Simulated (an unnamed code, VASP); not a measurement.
GdO4: VASP beside the unnamed code

Contents of INCAR:

```
SYSTEM = GdO4
PREC = Accurate
ENCUT = 520
EDIFF = 1E-7
ISMEAR = 0
SIGMA = 0.1
LREAL = .FALSE.
LASPH = .TRUE.
NELM = 150
ALGO = Normal
ISIF = 2
LWAVE = .FALSE.
LCHARG = .FALSE.
ISPIN = 2
MAGMOM = 7 0 0 0 0
LORBIT = 11
LMAXMIX = 6
GGA = PE
NBANDS = 33
```

The input KPOINTS:

```
regular mesh
0
G
  4 4 4
  0 0 0
```

Contents of POSCAR:

```
GdO4
1.0
    4.2774262700      0.0000000000      0.0000000000
    0.0000000000      4.2774262700      0.0000000000
    0.0000000000      0.0000000000      4.2774262700
Gd O
1 4
Direct
    0.0000000000      0.0000000000      0.0000000000
    0.2437810800      0.7562189200      0.7562189200
    0.7562189200      0.2437810800      0.7562189200
    0.7562189200      0.7562189200      0.2437810800
    0.2437810800      0.2437810800      0.2437810800
```

Input for the unnamed code:

```yaml
crystal:
  lattice:
    - [4.27742627, 0.0, 0.0]
    - [0.0, 4.27742627, 0.0]
    - [0.0, 0.0, 4.27742627]
  atoms:
    - { symbol: Gd, position: [0.0, 0.0, 0.0], spin: 7.0 }
    - { symbol: O, position: [0.24378108, 0.75621892, 0.75621892] }
    - { symbol: O, position: [0.75621892, 0.24378108, 0.75621892] }
    - { symbol: O, position: [0.75621892, 0.75621892, 0.24378108] }
    - { symbol: O, position: [0.24378108, 0.24378108, 0.24378108] }
basis:
  ecutwfc: 420
kpoints:
  mp_grid: { grid: [4, 4, 4] }
hamiltonian:
  xc: pbe
scf:
  occupations: { method: gaussian, width: 0.1 }
  lower_state_search: "off"
output:
  forces: true
  stress: true
  eigenvalues: true
  populations: true
magnetization:
  spin_polarized: true
```

Change from the starting cell: species swapped into the SnI4 type (P-43m, No. 215).

Alike in both runs: task single point; functional PBE; k mesh 4 × 4 × 4; occupations gaussian, width 0.1 eV; collinear spin.

|  | VASP | unnamed code |
| --- | --- | --- |
| version | VASP 6.6.1 | unnamed code |
| potentials or method | VASP PAW PBE potentials, release 64 (Gd, O) | scalar-relativistic, plane waves, PAW |
| plane-wave cutoff (eV) | 520 | 420 |
| valence electrons in the cell | 42 | 42 |

```tsv
	VASP	unnamed code	unnamed code less VASP
gap on the k mesh at the Fermi level (eV)	none	none	-
pressure (GPa)	26.9	16.9	-10.00
rms of the force components (eV/Å)	2.894	1.804	-1.0901
net moment per atom (μB)	0.40	1.57	+1.172
size of the moment on the site where the two differ most (μB)	0.85	0.34	-0.510
```

The net moments are unlike, so the other rows may belong to different states. Site moments also hang on the region over which each program counts them. Atom by atom the forces differ by 1.090 eV/Å (rms over components). A gap of «none» marks a metal or a gap that the smearing closes.

The k mesh is coarse, so the values compare programs but aren't converged. Spin-orbit coupling is off throughout.

How long it took:

|  | VASP | unnamed code |
| --- | --- | --- |
| wall time | not given | 12 s |
| run on | 1 core | 1 thread |
| processor | Intel Xeon 6975P-C (Granite Rapids) | Arm Neoverse V1 |
| launch command | `mpirun -np 1 vasp_std > vasp.out` | `dft run input.yaml --threads 1 --pin off --max-ram 2560MiB --backend cpu --events-out ev --progress --plain --runs-dir out` |

Each run was timed once on a shared host, so it is rough. A time includes anything else that the run computed. The unnamed code was a development build.
